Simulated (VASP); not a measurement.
# Si12BH5Cl2 in VASP: single point with PBE+D3(BJ)

Aim: the single point of Si12BH5Cl2 with PBE+D3(BJ).

Everything below comes from runs of VASP 6.6.1. Logs are shortened: lines on timing, memory, paths and dates and some standing lists are left out, and cuts for length are marked.

### 1 The cell of the first run

The cell holds a slab with vacuum, 40 atoms: a = 7.667 Å, b = 7.667 Å, c = 31.006 Å, α = 90.00°, β = 90.00°, γ = 90.00°.

### 2 Single point, PBE+D3(BJ)

The input, INCAR:

```
ALGO = Normal ; DIPOL = 0.5 0.5 0.469
EDIFF = 1E-6 ; ENCUT = 420
GGA = PE ; GGA_COMPAT = F
IDIPOL = 3 ; ISIF = 2
ISMEAR = 0 ; IVDW = 12
LASPH = T ; LCHARG = T
LDIPOL = T ; LELF = T
LREAL = Auto ; LVACPOTAV = T
LVHAR = T ; LWAVE = F
NBANDS = 96 ; NELM = 120
NELMDL = -8 ; PREC = Accurate
SIGMA = 0.05
```

The input, KPOINTS:

```
k-points
0
Gamma
  2 2 1
```

The input, POSCAR:

```
Si12BH5Cl2
1.0
    7.6671877233      0.0000000000      0.0000000000
    0.0000000000      7.6671877233      0.0000000000
    0.0000000000      0.0000000000     31.0057005398
Si H Cl B
24 10 4 2
Direct
    0.4065111020      0.2500000000      0.3201669315
    0.4065111020      0.7500000000      0.3201669315
    0.0934888980      0.2500000000      0.3201669315
    0.0934888980      0.7500000000      0.3201669315
    0.5000000000      0.5000000000      0.3638808320
    0.5000000000      0.0000000000      0.3638808320
    0.0000000000      0.5000000000      0.3638808320
    0.0000000000      0.0000000000      0.3638808320
    0.7500000000      0.5000000000      0.4075947325
    0.7500000000      0.0000000000      0.4075947325
    0.2500000000      0.5000000000      0.4075947325
    0.2500000000      0.0000000000      0.4075947325
    0.7505463810      0.7500238020      0.4489418754
    0.7496783711      0.2499600277      0.4492812048
    0.2501269627      0.7500421335      0.4532149797
    0.2500711361      0.2499644961      0.4534727846
   -0.0084040877      0.7503542988      0.4951447839
   -0.0086258138      0.2501695987      0.4954583432
    0.5091275801      0.7500196472      0.4949263027
    0.5083927614      0.2495029471      0.4956911237
    0.9076724331     -0.0001859253      0.5341241958
    0.9071210318      0.5007918065      0.5339106459
    0.5932872200     -0.0013202598      0.5340845883
    0.5930352527      0.5007409841      0.5338670789
    0.9754986227     -0.0014272038      0.5796045843
    0.9730549439      0.5030470266      0.5794245221
    0.5263209629     -0.0056409728      0.5795117103
    0.5269335643      0.5045292492      0.5794884580
    0.1685165122      0.2138230421      0.6482494703
    0.2780027286      0.4409211243      0.6353438640
    0.0217125255      0.4350736820      0.6532468050
    0.2178322697      0.3825338609      0.6981954533
    0.2372183857      0.2683938717      0.5859462095
    0.4284033107      0.2195900114      0.6323215224
    0.5011937580      0.2500248021      0.2578629340
    0.5010240132      0.7499998321      0.2578503736
   -0.0010605733      0.2499868747      0.2578499113
   -0.0011725332      0.7499533655      0.2578666092
    0.1613727729      0.3761122600      0.6622866650
    0.2895650165      0.2774374562      0.6222679874
```

Potentials or basis: VASP PAW PBE potentials, release 64 (Si, H, Cl, B).

Started as:

```sh
$ cat potpaw_PBE.64/Si/POTCAR potpaw_PBE.64/H/POTCAR potpaw_PBE.64/Cl/POTCAR potpaw_PBE.64/B/POTCAR > POTCAR
$ mpirun -np 1 vasp_std > vasp.out
```

OUTCAR:

```text
EDIFF = 1E-6
   ENCUT = 420
   GGA = PE
   ISIF = 2
   ISMEAR = 0
   IVDW = 12
   LASPH = T
   LREAL = Auto
   NELM = 120
   NELMDL = -8
   PREC = Accurate
 IVDW          = 12

 ion  position               nearest neighbor table
   1  0.407  0.250  0.320-  35 2.06   3 2.40   6 2.45   5 2.45
   2  0.407  0.750  0.320-  36 2.06   4 2.40   6 2.45   5 2.45
   3  0.093  0.250  0.320-  37 2.06   1 2.40   8 2.45   7 2.45
   4  0.093  0.750  0.320-  38 2.06   2 2.40   8 2.45   7 2.45
   5  0.500  0.500  0.364-   9 2.35  11 2.35   1 2.45   2 2.45
   6  0.500  0.000  0.364-  10 2.35  12 2.35   1 2.45   2 2.45
[... 16 lines left out ...]
  23  0.593  0.999  0.534-  27 1.50  19 2.35  20 2.35  21 2.41
  24  0.593  0.501  0.534-  28 1.50  19 2.35  20 2.35  22 2.41
  25  0.975  0.999  0.580-  21 1.50
  26  0.973  0.503  0.579-  22 1.50
  27  0.526  0.994  0.580-  23 1.50
  28  0.527  0.505  0.579-  24 1.50
  29  0.169  0.214  0.648-  39 1.32  40 1.32
  30  0.278  0.441  0.635-  40 1.32  39 1.32
  31  0.022  0.435  0.653-  39 1.20
  32  0.218  0.383  0.698-  39 1.20
  33  0.237  0.268  0.586-  40 1.20
  34  0.428  0.220  0.632-  40 1.19
  35  0.501  0.250  0.258-   1 2.06
  36  0.501  0.750  0.258-   2 2.06
  37  0.999  0.250  0.258-   3 2.06
  38  0.999  0.750  0.258-   4 2.06
  39  0.161  0.376  0.662-  32 1.20  31 1.20  29 1.32  30 1.32  40 1.75
  40  0.290  0.277  0.622-  34 1.19  33 1.20  30 1.32  29 1.32  39 1.75

  LATTYP: Found a simple tetragonal cell.
 ALAT       =     7.6671877233
 C/A-ratio  =     4.0439469671

  Lattice vectors:

 A1 = (   7.6671877233,   0.0000000000,   0.0000000000)
 A2 = (   0.0000000000,   7.6671877233,   0.0000000000)
 A3 = (   0.0000000000,   0.0000000000,  31.0057005398)

Analysis of symmetry for initial positions (statically):
=====================================================================
 Subroutine PRICEL returns:
 Original cell was already a primitive cell.

 Routine SETGRP: Setting up the symmetry group for a
 simple tetragonal supercell.

 Subroutine GETGRP returns: Found  1 space group operations
 (whereof  1 operations were pure point group operations)
 out of a pool of 16 trial point group operations.

The static configuration has the point symmetry C_1 .

Analysis of symmetry for dynamics (positions and initial velocities):
=====================================================================
 Subroutine PRICEL returns:
 Original cell was already a primitive cell.

 Routine SETGRP: Setting up the symmetry group for a
 simple tetragonal supercell.

 Subroutine GETGRP returns: Found  1 space group operations
 (whereof  1 operations were pure point group operations)
 out of a pool of 16 trial point group operations.

The dynamic configuration has the point symmetry C_1 .

 Subroutine INISYM returns: Found  1 space group operations
 (whereof  1 operations are pure point group operations),
 and found     1 'primitive' translations

----------------------------------------------------------------------------------------

                                     Primitive cell

  volume of cell :    1822.6939

  direct lattice vectors                    reciprocal lattice vectors
     7.667187723  0.000000000  0.000000000     0.130425918  0.000000000  0.000000000
     0.000000000  7.667187723  0.000000000     0.000000000  0.130425918  0.000000000
     0.000000000  0.000000000 31.005700540     0.000000000  0.000000000  0.032252134

  length of vectors
     7.667187723  7.667187723 31.005700540     0.130425918  0.130425918  0.032252134

  position of ions in fractional coordinates (direct lattice)
     0.406511102  0.250000000  0.320166931
     0.406511102  0.750000000  0.320166931
     0.093488898  0.250000000  0.320166931
     0.093488898  0.750000000  0.320166931
     0.500000000  0.500000000  0.363880832
     0.500000000  0.000000000  0.363880832
[... 32 lines left out ...]
     0.161372773  0.376112260  0.662286665
     0.289565016  0.277437456  0.622267987

  ion indices of the primitive-cell ions
   primitive index   ion index
                 1           1
                 2           2
                 3           3
                 4           4
                 5           5
                 6           6
[... 32 lines left out ...]
                39          39
                40          40

----------------------------------------------------------------------------------------

 KPOINTS: k-points

Automatic generation of k-mesh.
 Grid dimensions read from file:
 generate k-points for:    2    2    1

 Generating k-lattice:

  Cartesian coordinates                     Fractional coordinates (reciprocal lattice)
     0.065212959  0.000000000  0.000000000     0.500000000  0.000000000  0.000000000
     0.000000000  0.065212959  0.000000000     0.000000000  0.500000000  0.000000000
     0.000000000  0.000000000  0.032252134     0.000000000  0.000000000  1.000000000

  Length of vectors
     0.065212959  0.065212959  0.032252134

  Shift w.r.t. Gamma in fractional coordinates (k-lattice)
     0.000000000  0.000000000  0.000000000

 Subroutine IBZKPT returns following result:
 ===========================================

 Found      4 irreducible k-points:

 Following reciprocal coordinates:
            Coordinates               Weight
  0.000000  0.000000  0.000000      1.000000
  0.500000  0.000000  0.000000      1.000000
  0.000000  0.500000  0.000000      1.000000
  0.500000  0.500000  0.000000      1.000000
   k-points           NKPTS =      4   k-points in BZ     NKDIM =      4   number of bands    NBANDS=     96
   number of dos      NEDOS =    301   number of ions     NIONS =     40
   total plane-waves  NPLWV = 612360
   dimension x,y,z NGX =    54 NGY =   54 NGZ =  210
   dimension x,y,z NGXF=   108 NGYF=  108 NGZF=  420
   ions per type =              24  10   4   2
   NGX,Y,Z   is equivalent  to a cutoff of  11.71, 11.71, 11.26 a.u.
   NGXF,Y,Z  is equivalent  to a cutoff of  23.42, 23.42, 22.52 a.u.
 SYSTEM =  unknown system
   PREC   = accura    normal or accurate (medium, high low for compatibility)
   ISTART =      0    job   : 0-new  1-cont  2-samecut
   ICHARG =      2    charge: 1-file 2-atom 10-const
   ISPIN  =      1    spin polarized calculation?
   LNONCOLLINEAR =      F non collinear calculations
   LSORBIT =      F    spin-orbit coupling
   LASPH  =      T    aspherical Exc in radial PAW
   ENCUT  =  420.0 eV  30.87 Ry    5.56 a.u.  12.81 12.81 51.81*2*pi/ulx,y,z
   NELM   =    120;   NELMIN=  2; NELMDL= -8     # of ELM steps
   EDIFF  = 0.1E-05   stopping-criterion for ELM
   LREAL  =      T    real-space projection
   EDIFFG = 0.1E-04   stopping-criterion for IOM
   NSW    =      0    number of steps for IOM
   IBRION =     -1    ionic relax: 0-MD 1-quasi-New 2-CG
   NFREE  =      0    steps in history (QN), initial steepest desc. (CG)
   ISIF   =      2    stress and relaxation
   ISYM   =      2    0-nonsym 1-usesym 2-fastsym
   POTIM  = 0.5000    time-step for ionic-motion
   TEBEG  =    0.0;   TEEND  =   0.0 temperature during run
   PSTRESS=    0.0 pullay stress
   NELECT =     140.0000    total number of electrons
   NUPDOWN=      -1.0000    fix difference up-down
   EMIN   =  10.00;   EMAX   =-10.00  energy-range for DOS
   EFERMI =   0.00;   METHOD = LEGACY
   ISMEAR =     0;   SIGMA  =   0.05  broadening in eV -4-tet -1-fermi 0-gaus
   EFERMI_NEDOS =   21; number of points for ismear=-14 and -15
   IALGO  =     38    algorithm
   IMIX   =      4    mixing-type and parameters
     AMIX     =   0.40;   BMIX     =  1.00
     AMIX_MAG =   1.60;   BMIX_MAG =  1.00
  volume/ion in A,a.u.               =      45.57       307.50
  Fermi-wavevector in a.u.,A,eV,Ry     =   0.695899  1.315059  6.588969  0.484276
  Thomas-Fermi vector in A             =   1.778800
   LORBIT       =      0    0 simple, 1 ext, 2 COOP (PROOUT), +10 PAW based schemes
   GGA     = PE    functional components
   LHFCALC =     F    Hartree Fock is set to
   AEXX    =    0.0000 exact exchange contribution
   IVDW    =    12    specifies the selected vdW correction
   LEPSILON=     F    determine dielectric tensor
   LRPA    =     F    only Hartree local field effects (RPA)
 non-spin polarized calculation
 Gauss-broadening in eV      SIGMA  =   0.05
  energy-cutoff  :      420.00
  volume of cell :     1822.69
 maximum number of plane-waves:     35651
 NGX is ok and might be reduce to    54

 dipolmoment           0.000000      0.000000      0.089054 electrons x Angstroem

 number of electron     139.9999994 magnetization

 dipolmoment           0.000000      0.000000     -0.310508 electrons x Angstroem

 Free energy of the ion-electron system (eV)
  ---------------------------------------------------
  ext. energy  EPLUGINS =         0.00000000
  ---------------------------------------------------
  free energy    TOTEN  =      -187.90064693 eV

  energy without entropy =     -187.90064693  energy(sigma->0) =     -187.90064693

 E-fermi :  -1.2804     XC(G=0):  -3.8168

 val. band max:       -1.5356117185   @ k =   0.5000   0.0000   0.0000
 cond. band min:      -0.7553879483   @ k =   0.0000   0.0000   0.0000
 fundamental gap:      0.7802237703
 Fermi energy:        -1.2803731997

 k-point     1 :       0.0000    0.0000    0.0000
  band No.  band energies     occupation
      1     -17.4668      2.00000
      2     -17.3456      2.00000
      3     -17.3074      2.00000
      4     -17.1998      2.00000
      5     -13.6152      2.00000
      6     -13.2735      2.00000
[... 74 lines left out ...]
     81       0.7743      0.00000
     82       0.8404      0.00000

 k-point     2 :       0.5000    0.0000    0.0000
  band No.  band energies     occupation
      1     -17.4254      2.00000
      2     -17.3513      2.00000
      3     -17.3070      2.00000
      4     -17.2406      2.00000
      5     -13.6133      2.00000
      6     -12.9801      2.00000
[... 74 lines left out ...]
     81       0.8777      0.00000
     82       0.9769      0.00000

 k-point     3 :       0.0000    0.5000    0.0000
  band No.  band energies     occupation
      1     -17.4087      2.00000
      2     -17.4054      2.00000
      3     -17.2559      2.00000
      4     -17.2526      2.00000
      5     -13.6141      2.00000
      6     -12.7452      2.00000
[... 74 lines left out ...]
     81       0.9708      0.00000
     82       1.1741      0.00000

 k-point     4 :       0.5000    0.5000    0.0000
  band No.  band energies     occupation
      1     -17.3686      2.00000
      2     -17.3653      2.00000
      3     -17.2983      2.00000
      4     -17.2951      2.00000
      5     -13.6130      2.00000
      6     -12.4417      2.00000
[... 74 lines left out ...]
     81       1.2777      0.00000
     82       1.5119      0.00000
 [bands above 82 left out]

------------------------ aborting loop because EDIFF is reached ----------------------------------------

 Edisp (eV)   -6.90114

 E8    (eV) :    -2.8267

  FORCE on cell =-STRESS in cart. coord.  units (eV):
  Direction    XX          YY          ZZ          XY          YZ          ZX
  --------------------------------------------------------------------------------------
  -------------------------------------------------------------------------------------
  Total      -7.63715    -2.42844    -7.50660    -0.12301    -0.02990    -0.03810
  in kB      -6.71317    -2.13464    -6.59843    -0.10813    -0.02628    -0.03349
  external pressure =       -5.15 kB  Pullay stress =        0.00 kB

 VOLUME and BASIS-vectors are now :
 -----------------------------------------------------------------------------
  energy-cutoff  :      420.00
  volume of cell :     1822.69
      direct lattice vectors                 reciprocal lattice vectors
     7.667187723  0.000000000  0.000000000     0.130425918  0.000000000  0.000000000
     0.000000000  7.667187723  0.000000000     0.000000000  0.130425918  0.000000000
     0.000000000  0.000000000 31.005700540     0.000000000  0.000000000  0.032252134

 POSITION                                       TOTAL-FORCE (eV/Angst)
 -----------------------------------------------------------------------------------
      3.11680      1.91680      9.92700         0.677831     -0.001533      1.090273
      3.11680      5.75039      9.92700         0.677520      0.000572      1.092287
      0.71680      1.91680      9.92700        -0.675089      0.000644      1.089862
      0.71680      5.75039      9.92700        -0.678547      0.000342      1.093850
      3.83359      3.83359     11.28238        -0.912284     -0.001826     -1.073715
      3.83359      0.00000     11.28238        -0.911250      0.004712     -1.074850
[... 32 lines left out ...]
      1.23728      2.88372     20.53466         0.018595     -0.020217     -0.017373
      2.22015      2.12717     19.29385        -0.011952      0.021181      0.021908
 -----------------------------------------------------------------------------------
    total drift:                                0.003011     -0.000660     -0.020171

  FREE ENERGIE OF THE ION-ELECTRON SYSTEM (eV)
  ---------------------------------------------------
  free  energy   TOTEN  =      -194.8017901757 eV

  energy  without entropy=     -194.8017901757  energy(sigma->0) =     -194.80179018

 vacuum level on the upper side and lower side of the slab         3.027         3.983
```

It took 29 min on 1 thread of Intel Xeon Platinum 8375C at 2.90GHz (Ice Lake), shared host; peak memory 1.3 GiB.

Results:

* Free energy: -194.8018 eV
* Largest force: 1.409 eV/Å
* Band gap on the k mesh: 0.78 eV (least direct gap 0.91 eV)
* Dispersion energy per atom: -0.173 eV

Forces on the atoms (eV/Å):
```
Si   0.678 -0.002  1.090
Si   0.678  0.001  1.092
Si  -0.675  0.001  1.090
Si  -0.679  0.000  1.094
Si  -0.912 -0.002 -1.074
Si  -0.911  0.005 -1.075
Si   0.910 -0.013 -1.074
Si   0.911  0.010 -1.075
Si   0.006 -0.040 -0.943
Si  -0.003  0.038 -0.950
Si   0.003 -0.020  0.832
Si   0.002  0.020  0.827
Si   0.000  0.003 -0.003
Si  -0.001 -0.001 -0.002
Si   0.000  0.001  0.003
Si   0.001 -0.001  0.002
Si  -0.004 -0.001 -0.003
Si  -0.003  0.000  0.001
Si   0.003 -0.001 -0.001
Si   0.005  0.001  0.000
Si   0.003  0.000  0.002
Si   0.004  0.002  0.002
Si  -0.002 -0.001  0.005
Si  -0.004  0.001  0.005
H   -0.004 -0.001 -0.007
H   -0.005  0.000 -0.006
H    0.001  0.001 -0.004
H    0.002 -0.001 -0.006
H   -0.010 -0.007  0.002
H    0.004  0.007 -0.007
H   -0.014  0.006  0.002
H    0.002  0.000  0.011
H   -0.003 -0.002 -0.008
H    0.010 -0.006 -0.001
Cl  -0.017  0.000  0.043
Cl  -0.017  0.000  0.043
Cl   0.017  0.000  0.043
Cl   0.017  0.000  0.043
B    0.019 -0.020 -0.017
B   -0.012  0.021  0.022
```
